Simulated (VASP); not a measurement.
Write the native input for VASP 6.6.1 that does the following.

| Property | Result |
| --- | --- |
| Task | single point |
| Functional | PBE |
| Potentials or basis | VASP PAW PBE potentials, release 64 (Ti_sv, Si, Pd) |
| Cutoff | 500 eV |
| k mesh | 5 × 5 × 3 |
| Occupations | gaussian, width 0.2 eV |
| Spin | no spin polarisation |
| Dipole correction | no |
| Further INCAR settings | ALGO = Normal; EDIFF = 1e-06; NBANDS = 33 |

The structure of Ti3SiPd lies in POSCAR:

```
Ti3SiPd
1.0
    4.1665847361      0.0000000000      0.0000000000
   -2.0832923680      3.6083682285      0.0000000000
    0.0000000000      0.0000000000      7.0251283743
Ti Si Pd
3 1 1
Direct
    0.6666666667      0.3333333333      0.5000000000
    0.6666666667      0.3333333333      0.8225173941
    0.6666666667      0.3333333333      0.1774826059
    0.0000000000      0.0000000000      0.5000000000
    0.3333333333      0.6666666667      0.0000000000
```

The cell was generated, and may not be a known phase.

One way to write it, as run:

INCAR

```
ALGO = Normal
EDIFF = 1E-6
ENCUT = 500
GGA = PE
GGA_COMPAT = False
ISIF = 2
ISMEAR = 0
LASPH = True
LCHARG = False
LREAL = False
LWAVE = False
NBANDS = 33
NELM = 120
PREC = Accurate
SIGMA = 0.2
```

KPOINTS

```
k-points
0
Gamma
  5 5 3
```

Potentials or basis: VASP PAW PBE potentials, release 64 (Ti_sv, Si, Pd).

Run with:

```console
$ cat potpaw_PBE.64/Ti_sv/POTCAR potpaw_PBE.64/Si/POTCAR potpaw_PBE.64/Pd/POTCAR > POTCAR
$ mpirun -np 1 vasp_std > vasp.out
```

Results of the run:

```json
{
 "Pressure": "-0.1 GPa",
 "Largest force": "0.072 eV/Å",
 "Band gap on the k mesh": "0.06 eV"
}
```

Wall time 52 s on 1 thread of Intel Xeon 8481C, on a shared host, peak memory 0.22 GiB.
